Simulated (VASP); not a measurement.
Te, 3 atoms in the cell. The cell holds a sheet with vacuum, 3 atoms: a = 5.942 Å, b = 5.942 Å, c = 23.800 Å, α = 90.00°, β = 90.00°, γ = 120.00°. The cell was generated, and may not be a known phase.

* Program: VASP 6.6.1
* Task: single point
* Functional: PBE
* Potentials or basis: VASP PAW PBE potentials, release 64 (Te)
* Cutoff: 400 eV
* k mesh: 3 × 3 × 1
* Occupations: gaussian, width 0.1 eV
* Spin: no spin polarisation
* Dipole correction: yes
* Further INCAR settings: ALGO = Normal; EDIFF = 1e-06; NBANDS = 16; NELMDL = -8

Potentials or basis: VASP PAW PBE potentials, release 64 (Te).

The run is started by

```console
$ cat potpaw_PBE.64/Te/POTCAR > POTCAR
$ mpirun -np 1 vasp_std > vasp.out
```

Hardware: 1 thread of Intel Xeon 8481C, with other jobs on the host.

Q: How long does it take, and how much memory?

A: It took 84 s on 1 thread of Intel Xeon 8481C, on a shared host, peak memory 0.49 GiB. Counts: scf iterations 24, k points 3.
